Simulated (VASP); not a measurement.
**TaN: single point with r2SCAN**

The system is TaN.

```
Ta N
1.0
     2.93800    0.00000    0.00000
    -1.46900    2.54438    0.00000
     0.00000    0.00000    2.88300
Ta N
1 1
Direct
  0.33333 0.66667 0.50000
  0.01550 0.01135 0.01001
```

This cell differs from its parent crystal: all N atoms moved +0.050 Å, as atom 2 along Cartesian [1 1 1].

- Program: VASP 6.6.1
- Task: single point
- Functional: r2SCAN
- Potentials or basis: VASP PAW PBE potentials, release 64 (Ta_pv, N)
- Cutoff: 520 eV
- k mesh: 18 × 18 × 16
- Occupations: gaussian, width 0.15 eV
- Spin: no spin polarisation
- Dipole correction: no
- Further INCAR settings: ALGO = Normal; EDIFF = 1e-06; NBANDS = 15

The pressure is 1.8 GPa and the largest force is 0.685 eV/Å. The band gap on the k mesh is zero (bands 8 and 9 overlap by 0.37 eV).

Forces in eV/Å, atoms in the order of the input:
```
Ta   0.380  0.390  0.416
N   -0.380 -0.390 -0.416
```

Stress tensor (GPa, compression positive):
```
 1.03 -0.22  0.29
-0.22  1.67  0.31
 0.29  0.31  2.60
```

Levels at points of the mesh, in eV from the Fermi level:
| k point | band 5 | band 6 | band 7 | band 8 | band 9 | band 10 | band 11 | band 12 |
| --- | --- | --- | --- | --- | --- | --- | --- | --- |
| (0.00, 0.00, 0.00) | -4.88 | -4.78 | -4.39 | -3.09 | 2.45 | 3.57 | 3.98 | 4.22 |
| (0.50, 0.00, 0.00) | -8.49 | -5.31 | -3.62 | -3.39 | 3.21 | 4.19 | 5.24 | 5.51 |
| (0.00, 0.50, 0.00) | -8.68 | -5.53 | -3.75 | -3.22 | 3.26 | 4.15 | 5.44 | 5.77 |
| (0.50, 0.50, 0.00) | -8.63 | -5.48 | -3.83 | -3.14 | 3.24 | 4.16 | 5.46 | 5.64 |
| (0.00, 0.00, 0.50) | -9.70 | -4.20 | -3.73 | -0.09 | -0.05 | 2.43 | 3.28 | 4.01 |
| (0.50, 0.00, 0.50) | -7.73 | -6.56 | -6.03 | -0.34 | 4.46 | 5.49 | 6.11 | 7.66 |
| (0.00, 0.50, 0.50) | -7.55 | -6.35 | -5.85 | -0.62 | 4.48 | 5.50 | 6.13 | 7.37 |
| (0.50, 0.50, 0.50) | -7.59 | -6.41 | -5.89 | -0.55 | 4.45 | 5.50 | 6.13 | 7.45 |

Run time: 41 min on 1 thread of Oxide Virtual Turin-like Processor, on a shared host, peak memory 0.85 GiB.

Caveat: the cell differs from its parent crystal (all N atoms moved +0.050 Å, as atom 2 along Cartesian [1 1 1]); the PAW data sets were made with another functional, which shifts forces and pressure a little; spin-orbit coupling is left out, which moves the levels of the heavy elements.
